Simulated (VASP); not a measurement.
Input of a VASP 6.6.1 run:

File INCAR:

```
SYSTEM = Si8HC
PREC = Accurate ; ENCUT = 520
EDIFF = 1E-6 ; ISMEAR = 0
SIGMA = 0.05 ; LREAL = .FALSE.
LASPH = .TRUE. ; NELM = 150
ALGO = Normal ; ISIF = 2
LWAVE = .FALSE. ; LCHARG = .TRUE.
ISPIN = 2 ; MAGMOM = 0 0 0 0 0 0 0 0 1 0
LORBIT = 11 ; LDIPOL = .TRUE.
IDIPOL = 3 ; DIPOL = 0.5 0.5 0.333
GGA = CA ; LELF = .TRUE.
LVHAR = .TRUE. ; LVACPOTAV = .TRUE.
NBANDS = 34
```

Contents of KPOINTS:

```
regular mesh
0
G
  7 4 1
  0 0 0
```

File POSCAR:

```
Si8HC
1.0
    3.8016851341      0.0000000000      0.0000000000
    0.0000000000      6.2886938855      0.0000000000
    0.0000000000      0.0000000000     20.7958973402
Si C H
8 1 1
Direct
    0.0000000000      0.9369639535      0.1923456312
    0.0000000000      0.5630360465      0.1923456312
    0.5000000000      0.4369639535      0.2451181540
    0.5000000000      0.0630360465      0.2451181540
    0.5000000000      0.9330298456      0.3512004366
    0.5000000000      0.5669701544      0.3512004366
    0.0000000000      0.4261576321      0.3941112618
    0.0000000000      0.0738423679      0.3941112618
    0.1666666667      0.9261576321      0.4576868189
    0.1666666667      0.9261576321      0.5103455536
```

Potentials or basis: VASP PAW LDA potentials, release 64 (Si, C, H).

Run with:

```bash
$ cat potpaw_LDA.64/Si/POTCAR potpaw_LDA.64/C/POTCAR potpaw_LDA.64/H/POTCAR > POTCAR
$ mpirun -np 1 vasp_std > vasp.out
```

**Question.** Estimate the net moment.

**Answer.** 0.30 μB per cell.

**Question.** Predict the largest force.

**Answer.** 1.566 eV/Å.

Forces in eV/Å, atoms in the order of the input:
```
Si  -0.112 -0.397  0.514
Si   0.027  0.410  0.496
Si   0.058  0.019 -0.646
Si   0.067  0.021 -0.809
Si   0.056 -0.509 -0.047
Si  -0.050  0.048 -0.041
Si   0.037  1.550  0.217
Si  -0.366 -0.547  0.631
C   -0.297 -0.500 -0.353
H    0.581 -0.094  0.039
```

The LDA single point behind this (10 atoms in its input) took 29 min (wall time) on one MPI rank of AMD EPYC (Zen 3). The host was shared with other jobs.
